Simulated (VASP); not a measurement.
Set up this calculation in VASP 6.6.1, as the native input.

```
Task                   : relaxation of cell and atoms
Functional             : PBEsol
Potentials or basis    : VASP PAW PBE potentials, release 64 (Mg, O)
Cutoff                 : 600 eV
k mesh                 : 10 × 10 × 10
Occupations            : gaussian, width 0.01 eV
Spin                   : no spin polarisation
Target pressure        : 4.3 GPa
Dipole correction      : no
Further INCAR settings : ALGO = Normal; EDIFF = 1e-07; IBRION = 2; EDIFFG = -0.002; NSW = 80; ISIF = 3
```

The structure of MgO lies in POSCAR:

```
MgO
1.0
    0.0000000000      2.0893578868      2.0893578868
    2.0893578868      0.0000000000      2.0893578868
    2.0893578868      2.0893578868      0.0000000000
Mg O
1 1
Direct
    0.0000000000      0.0000000000      0.0000000000
    0.5000000000      0.5000000000      0.5000000000
```

One way to write it, as run:

INCAR

```
PREC = Accurate ; ENCUT = 600
EDIFF = 1E-7 ; ISMEAR = 0
SIGMA = 0.01 ; LREAL = F
LASPH = T ; NELM = 120
ALGO = Normal ; ISIF = 3
LWAVE = F ; LCHARG = F
GGA = PS ; IBRION = 2
NSW = 80 ; EDIFFG = -0.002
PSTRESS = 43.0 ; GGA_COMPAT = F
NELMIN = 4
```

KPOINTS

```
regular mesh
0
Gamma
  10 10 10
```

Potentials or basis: VASP PAW PBE potentials, release 64 (Mg, O).

The run is started by

```console
$ cat potpaw_PBE.64/Mg/POTCAR potpaw_PBE.64/O/POTCAR > POTCAR
$ mpirun -np 1 vasp_std > vasp.out
```

It gave:

The relaxed volume is 9.08 Å³/atom. The relaxed cell is a = 2.950 Å, b = 2.950 Å, c = 2.950 Å, α = 60.00°, β = 60.00°, γ = 60.00°. The space group after relaxing (to 0.1 Å) is Fm-3m (No. 225), the energy change on relaxing (the run minimises the enthalpy) is +1.0 meV/atom and the ionic steps are 3. The pressure after relaxing is 4.3 GPa and the band gap on the k mesh is 4.91 eV.

Caveat: the cell is relaxed towards a set pressure, so the run minimises the enthalpy, not the energy; the PAW data sets were made with another functional, which shifts forces and pressure a little.

Wall time 17 s on 1 thread of Intel Xeon 8481C (shared host), peak memory 0.15 GiB.
